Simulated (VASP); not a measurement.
Here is a VASP 6.6.1 calculation.

Contents of INCAR:

```
SYSTEM = Be4TeSe3
ALGO = Normal
EDIFF = 1E-6
ENCUT = 600
GGA = PE
GGA_COMPAT = .FALSE.
ISIF = 2
ISMEAR = 0
LASPH = .TRUE.
LCHARG = .TRUE.
LELF = .TRUE.
LREAL = .FALSE.
LVHAR = .TRUE.
LWAVE = .FALSE.
NBANDS = 26
NELM = 120
PREC = Accurate
SIGMA = 0.02
```

Contents of KPOINTS:

```
k-points
0
G
  8 8 8
  0 0 0
```

File POSCAR:

```
Be4TeSe3
1.0
   -2.6783978854      2.6783978854      5.3479653586
    2.6783978854     -2.6783978854      5.3479653586
    2.6783978854      2.6783978854     -5.3479653586
Be Te Se
4 1 3
Direct
    0.8667891161      0.3927240214      0.0000000000
    0.3927240214      0.8667891161      0.0000000000
    0.1332108839      0.1332108839      0.5259349054
    0.6072759786      0.6072759786      0.4740650946
    0.0000000000      0.0000000000      0.0000000000
    0.2500000000      0.7500000000      0.5000000000
    0.7500000000      0.2500000000      0.5000000000
    0.5000000000      0.5000000000      0.0000000000
```

Potentials or basis: VASP PAW PBE potentials, release 64 (Be, Te, Se).

Launch:

```console
$ cat potpaw_PBE.64/Be/POTCAR potpaw_PBE.64/Te/POTCAR potpaw_PBE.64/Se/POTCAR > POTCAR
$ mpirun -np 1 vasp_std > vasp.out
```

(1) Predict the band gap on the k mesh.

(2) Estimate the largest force.

(3) Predict the pressure.

Answers

(1) 2.38 eV.

(2) 0.014 eV/Å.

(3) -1.8 GPa.

Caveat: spin-orbit coupling is left out, which moves the levels of the heavy elements.

Time and hardware: the PBE single point behind this (8 atoms in its input) needed 12 min of wall time on one MPI rank of virtual AMD Turin. The host was shared, so the time is rough.
